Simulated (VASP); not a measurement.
# Cu (Pmmn) in VASP: single point with PBEsol

Aim: the single point of Cu with PBEsol.

Program: VASP 6.6.1. These are calculated values, not measurements. Logs are shortened: lines on timing, memory, paths and dates and some standing lists are left out, and cuts for length are marked.

### 1 The cell of the first run

The structure is orthorhombic, space group Pmmn (No. 59). The conventional cell has a = 2.720 Å, b = 2.890 Å, c = 12.561 Å, α = 90.00°, β = 90.00°, γ = 90.00°. Within 3.2 Å of Cu (site symmetry mm2) lie 13 Cu at 2.45 to 3.15 Å. Within 3.2 Å of Cu (site symmetry mm2) lie 14 Cu at 2.45 to 2.89 Å. Within 3.2 Å of Cu (site symmetry mm2) lie 13 Cu at 2.45 to 2.89 Å. Cu (site symmetry mm2) has 14 Cu at 2.45 to 2.89 Å within 3.2 Å.

### 2 Single point, PBEsol (the distance across one plane changed)

The input, INCAR:

```
ALGO = Fast
EDIFF = 1E-7
ENCUT = 520
GGA = PS
ISIF = 2
ISMEAR = 0
KPAR = 4
LASPH = T
LCHARG = F
LREAL = F
LWAVE = F
NBANDS = 54
NELM = 60
PREC = Accurate
SIGMA = 0.15
```

The input, KPOINTS:

```
k-points
0
Gamma
  21 20 5
```

The input, POSCAR:

```
Cu
1.0
    0.0000000000      0.0000000000     -2.7200144258
   -2.8901834438      0.0000000000      0.0000000000
    0.0000000000     12.5607337751      0.0000000000
Cu
8
Direct
    0.5000000000      0.5000000000      0.0575241760
    0.0000000000      0.0000000000      0.8628626407
    0.5000000000      0.5000000000      0.2876208802
    0.0000000000      0.0000000000      0.1725725281
    0.5000000000      0.5000000000      0.5177175844
    0.0000000000      0.0000000000      0.4026692323
    0.5000000000      0.5000000000      0.7478142886
    0.0000000000      0.0000000000      0.6327659365
```

Potentials or basis: VASP PAW PBE potentials, release 64 (Cu).

On the command line:

```bash
$ cat potpaw_PBE.64/Cu/POTCAR > POTCAR
$ mpirun -np 4 vasp_std > vasp.out
```

OUTCAR:

```text
EDIFF = 1E-7
   ENCUT = 520
   GGA = PS
   ISIF = 2
   ISMEAR = 0
   LASPH = T
   LREAL = F
   NELM = 60
   PREC = Accurate

 ion  position               nearest neighbor table
   1  0.500  0.500  0.058-   4 2.45   4 2.45   4 2.45   4 2.45
   2  0.000  0.000  0.863-   7 2.45   7 2.45   7 2.45   7 2.45
   3  0.500  0.500  0.288-   6 2.45   6 2.45   6 2.45   6 2.45   4 2.45   4 2.45   4 2.45   4 2.45

   4  0.000  0.000  0.173-   1 2.45   1 2.45   1 2.45   1 2.45   3 2.45   3 2.45   3 2.45   3 2.45

   5  0.500  0.500  0.518-   8 2.45   8 2.45   8 2.45   8 2.45   6 2.45   6 2.45   6 2.45   6 2.45

   6  0.000  0.000  0.403-   3 2.45   3 2.45   3 2.45   3 2.45   5 2.45   5 2.45   5 2.45   5 2.45

   7  0.500  0.500  0.748-   8 2.45   8 2.45   8 2.45   8 2.45   2 2.45   2 2.45   2 2.45   2 2.45

   8  0.000  0.000  0.633-   5 2.45   7 2.45   5 2.45   7 2.45   5 2.45   7 2.45   5 2.45   7 2.45

  LATTYP: Found a simple orthorhombic cell.
 ALAT       =     2.7200144258
 B/A-ratio  =     1.0625618072
 C/A-ratio  =     4.6178923376

  Lattice vectors:

 A1 = (   0.0000000000,   0.0000000000,  -2.7200144258)
 A2 = (  -2.8901834438,   0.0000000000,   0.0000000000)
 A3 = (   0.0000000000,  12.5607337751,   0.0000000000)

Analysis of symmetry for initial positions (statically):
=====================================================================
 Subroutine PRICEL returns:
 Original cell was already a primitive cell.

 Routine SETGRP: Setting up the symmetry group for a
 simple orthorhombic supercell.

 Subroutine GETGRP returns: Found  8 space group operations
 (whereof  4 operations were pure point group operations)
 out of a pool of  8 trial point group operations.

The static configuration has the point symmetry C_2v.
 The point group associated with its full space group is D_2h.

Analysis of symmetry for dynamics (positions and initial velocities):
=====================================================================
 Subroutine PRICEL returns:
 Original cell was already a primitive cell.

 Routine SETGRP: Setting up the symmetry group for a
 simple orthorhombic supercell.

 Subroutine GETGRP returns: Found  8 space group operations
 (whereof  4 operations were pure point group operations)
 out of a pool of  8 trial point group operations.

The dynamic configuration has the point symmetry C_2v.
 The point group associated with its full space group is D_2h.

 Subroutine INISYM returns: Found  8 space group operations
 (whereof  4 operations are pure point group operations),
 and found     1 'primitive' translations

----------------------------------------------------------------------------------------

                                     Primitive cell

  volume of cell :      98.7442

  direct lattice vectors                    reciprocal lattice vectors
     0.000000000  0.000000000 -2.720014426     0.000000000  0.000000000 -0.367645109
    -2.890183444  0.000000000  0.000000000    -0.345998799  0.000000000  0.000000000
     0.000000000 12.560733775  0.000000000     0.000000000  0.079613183  0.000000000

  length of vectors
     2.720014426  2.890183444 12.560733775     0.367645109  0.345998799  0.079613183

  position of ions in fractional coordinates (direct lattice)
     0.500000000  0.500000000  0.057524176
     0.000000000  0.000000000  0.862862641
     0.500000000  0.500000000  0.287620880
     0.000000000  0.000000000  0.172572528
     0.500000000  0.500000000  0.517717584
     0.000000000  0.000000000  0.402669232
     0.500000000  0.500000000  0.747814289
     0.000000000  0.000000000  0.632765937

  ion indices of the primitive-cell ions
   primitive index   ion index
                 1           1
                 2           2
                 3           3
                 4           4
                 5           5
                 6           6
                 7           7
                 8           8

----------------------------------------------------------------------------------------

 KPOINTS: k-points

Automatic generation of k-mesh.
 Grid dimensions read from file:
 generate k-points for:   21   20    5

 Generating k-lattice:

  Cartesian coordinates                     Fractional coordinates (reciprocal lattice)
     0.000000000  0.000000000 -0.017506910     0.047619048  0.000000000  0.000000000
    -0.017299940  0.000000000  0.000000000     0.000000000  0.050000000  0.000000000
     0.000000000  0.015922637  0.000000000     0.000000000  0.000000000  0.200000000

  Length of vectors
     0.017506910  0.017299940  0.015922637

  Shift w.r.t. Gamma in fractional coordinates (k-lattice)
     0.000000000  0.000000000  0.000000000

 Subroutine IBZKPT returns following result:
 ===========================================

 Found    363 irreducible k-points:

 Following reciprocal coordinates:
            Coordinates               Weight
  0.000000  0.000000  0.000000      1.000000
  0.047619  0.000000  0.000000      2.000000
  0.095238  0.000000  0.000000      2.000000
  0.142857  0.000000  0.000000      2.000000
  0.190476  0.000000  0.000000      2.000000
  0.238095  0.000000  0.000000      2.000000
[... 16 lines left out ...]
  0.000000  0.100000  0.000000      2.000000
  0.047619  0.100000  0.000000      4.000000
 [... further k-points ...]
   k-points           NKPTS =    363   k-points in BZ     NKDIM =    363   number of bands    NBANDS=     54
   number of dos      NEDOS =    301   number of ions     NIONS =      8
   total plane-waves  NPLWV =  46080
   dimension x,y,z NGX =    20 NGY =   24 NGZ =   96
   dimension x,y,z NGXF=    40 NGYF=   48 NGZF=  192
   ions per type =               8
   NGX,Y,Z   is equivalent  to a cutoff of  12.22, 13.81, 12.71 a.u.
   NGXF,Y,Z  is equivalent  to a cutoff of  24.45, 27.61, 25.41 a.u.
 SYSTEM =  unknown system
   PREC   = accura    normal or accurate (medium, high low for compatibility)
   ISTART =      0    job   : 0-new  1-cont  2-samecut
   ICHARG =      2    charge: 1-file 2-atom 10-const
   ISPIN  =      1    spin polarized calculation?
   LNONCOLLINEAR =      F non collinear calculations
   LSORBIT =      F    spin-orbit coupling
   LASPH  =      T    aspherical Exc in radial PAW
   ENCUT  =  520.0 eV  38.22 Ry    6.18 a.u.   5.06  5.37 23.35*2*pi/ulx,y,z
   NELM   =     60;   NELMIN=  2; NELMDL= -5     # of ELM steps
   EDIFF  = 0.1E-06   stopping-criterion for ELM
   LREAL  =      F    real-space projection
   EDIFFG = 0.1E-05   stopping-criterion for IOM
   NSW    =      0    number of steps for IOM
   IBRION =     -1    ionic relax: 0-MD 1-quasi-New 2-CG
   NFREE  =      0    steps in history (QN), initial steepest desc. (CG)
   ISIF   =      2    stress and relaxation
   ISYM   =      2    0-nonsym 1-usesym 2-fastsym
   POTIM  = 0.5000    time-step for ionic-motion
   TEBEG  =    0.0;   TEEND  =   0.0 temperature during run
   PSTRESS=    0.0 pullay stress
   NELECT =      88.0000    total number of electrons
   NUPDOWN=      -1.0000    fix difference up-down
   EMIN   =  10.00;   EMAX   =-10.00  energy-range for DOS
   EFERMI =   0.00;   METHOD = LEGACY
   ISMEAR =     0;   SIGMA  =   0.15  broadening in eV -4-tet -1-fermi 0-gaus
   EFERMI_NEDOS =   21; number of points for ismear=-14 and -15
   IALGO  =     68    algorithm
   IMIX   =      4    mixing-type and parameters
     AMIX     =   0.40;   BMIX     =  1.00
     AMIX_MAG =   1.60;   BMIX_MAG =  1.00
  volume/ion in A,a.u.               =      12.34        83.29
  Fermi-wavevector in a.u.,A,eV,Ry     =   1.575428  2.977127 33.769291  2.481973
  Thomas-Fermi vector in A             =   2.676413
   LORBIT       =      0    0 simple, 1 ext, 2 COOP (PROOUT), +10 PAW based schemes
   GGA     = PS    functional components
   LHFCALC =     F    Hartree Fock is set to
   AEXX    =    0.0000 exact exchange contribution
   IVDW    =     0    specifies the selected vdW correction
   LEPSILON=     F    determine dielectric tensor
   LRPA    =     F    only Hartree local field effects (RPA)
 non-spin polarized calculation
 RMM-DIIS sequential band-by-band and
 Gauss-broadening in eV      SIGMA  =   0.15
  energy-cutoff  :      520.00
  volume of cell :       98.74
 maximum number of plane-waves:      2688
   NGX = 11   NGY = 11   NGZ = 47

 number of electron      87.9999867 magnetization

 Free energy of the ion-electron system (eV)
  ---------------------------------------------------
  ext. energy  EPLUGINS =         0.00000000
  ---------------------------------------------------
  free energy    TOTEN  =       -33.30330972 eV

  energy without entropy =      -33.27450666  energy(sigma->0) =      -33.28890819

 E-fermi :   6.8873     XC(G=0): -12.5939

 val. band max:        6.8801911727   @ k =   0.2857   0.4500   0.0000
 cond. band min:       6.8929460929   @ k =   0.0952   0.5000   0.0000
 fundamental gap:      0.0127549202
 Fermi energy:         6.8873241547

 k-point     1 :       0.0000    0.0000    0.0000
  band No.  band energies     occupation
      1      -2.5463      2.00000
      2      -1.6670      2.00000
      3      -0.8145      2.00000
      4       1.0690      2.00000
      5       1.6038      2.00000
      6       2.0863      2.00000
[... 46 lines left out ...]
     53      17.1832      0.00000
     54      18.4504      0.00000

 k-point     2 :       0.0476    0.0000    0.0000
  band No.  band energies     occupation
      1      -2.4977      2.00000
      2      -1.6206      2.00000
      3      -0.7699      2.00000
      4       1.1012      2.00000
      5       1.6322      2.00000
      6       2.1031      2.00000
[... 46 lines left out ...]
     53      17.2451      0.00000
     54      17.8839      0.00000

 k-point     3 :       0.0952    0.0000    0.0000
  band No.  band energies     occupation
      1      -2.3527      2.00000
      2      -1.4822      2.00000
      3      -0.6374      2.00000
      4       1.1935      2.00000
      5       1.7115      2.00000
      6       2.1522      2.00000
[... 46 lines left out ...]
     53      16.6684      0.00000
     54      17.4457      0.00000
[... 1084 lines left out ...]
 k-point    23 :       0.0000    0.1000    0.0000
  band No.  band energies     occupation
      1      -2.3578      2.00000
      2      -1.4881      2.00000
      3      -0.6444      2.00000
      4       1.1803      2.00000
      5       1.6945      2.00000
      6       2.1532      2.00000
[... 46 lines left out ...]
     53      17.4642      0.00000
     54      18.1297      0.00000

 k-point    24 :       0.0476    0.1000    0.0000
  band No.  band energies     occupation
      1      -2.3097      2.00000
      2      -1.4419      2.00000
      3      -0.5999      2.00000
      4       1.2131      2.00000
      5       1.7241      2.00000
      6       2.1686      2.00000
[... 46 lines left out ...]
     53      16.9679      0.00000
     54      18.1351      0.00000

 [... further k-points ...]
[... 5 lines left out ...]
  --------------------------------------------------------------------------------------
  -------------------------------------------------------------------------------------
  Total       -2.5767005     -2.3824435     -2.4897089      0.0000000      0.0000000      0.0000000
  in kB      -41.8083373    -38.6564147    -40.3968522      0.0000000      0.0000000      0.0000000
  external PRESSURE =     -40.2872014 kB  Pullay stress =       0.0000000 kB

 VOLUME and BASIS-vectors are now :
 -----------------------------------------------------------------------------
  energy-cutoff  :      520.00
  volume of cell :       98.74
      direct lattice vectors                 reciprocal lattice vectors
     0.000000000  0.000000000 -2.720014426     0.000000000  0.000000000 -0.367645109
    -2.890183444  0.000000000  0.000000000    -0.345998799  0.000000000  0.000000000
     0.000000000 12.560733775  0.000000000     0.000000000  0.079613183  0.000000000

 POSITION                                       TOTAL-FORCE (eV/Angst)
 -----------------------------------------------------------------------------------
     -1.44509      0.72255     -1.36001         0.000000     -0.961528      0.000000
      0.00000     10.83819      0.00000         0.000000      0.961528      0.000000
     -1.44509      3.61273     -1.36001         0.000000     -0.009638      0.000000
      0.00000      2.16764      0.00000         0.000000     -0.092959      0.000000
     -1.44509      6.50291     -1.36001         0.000000      0.006288      0.000000
      0.00000      5.05782      0.00000         0.000000     -0.006288      0.000000
     -1.44509      9.39310     -1.36001         0.000000      0.092959      0.000000
      0.00000      7.94800      0.00000         0.000000      0.009638      0.000000
 -----------------------------------------------------------------------------------
    total drift:                               -0.000000     -0.000614      0.000000

  FREE ENERGIE OF THE ION-ELECTRON SYSTEM (eV)
  ---------------------------------------------------
  free  energy   TOTEN  =       -33.3033097206 eV

  energy  without entropy=      -33.2745066580  energy(sigma->0) =      -33.28890819
```

Wall time 11 min (4 MPI ranks of Oxide Virtual Turin-like, shared host); peak memory 1.2 GiB.

Results:

* Free energy: -33.3033 eV
* Pressure: -4.0 GPa
* Largest force: 0.962 eV/Å
* Band gap on the k mesh: zero (bands 44 and 45 overlap by 3.41 eV)

Forces in eV/Å, atoms in the order of the input:
```
Cu   0.000 -0.962  0.000
Cu   0.000  0.962  0.000
Cu   0.000 -0.010  0.000
Cu   0.000 -0.093  0.000
Cu   0.000  0.006  0.000
Cu   0.000 -0.006  0.000
Cu   0.000  0.093  0.000
Cu   0.000  0.010  0.000
```

Stress tensor (GPa, compression positive):
```
-4.18  0.00  0.00
 0.00 -3.87  0.00
 0.00  0.00 -4.04
```

Levels at points of the mesh, in eV from the Fermi level:
```tsv
k point	band 41	band 42	band 43	band 44	band 45	band 46	band 47	band 48
(0.00, 0.00, 0.00)	-1.56	-1.53	-1.51	-1.51	-1.49	1.30	1.65	6.34
(0.00, 0.50, 0.00)	-1.38	-1.38	-1.21	-1.21	-0.97	-0.97	-0.72	-0.72
```

Caveat: the cell differs from its parent crystal (the distance across one plane changed); the cell stands under tension; the PAW data sets were made with another functional, which shifts forces and pressure a little.
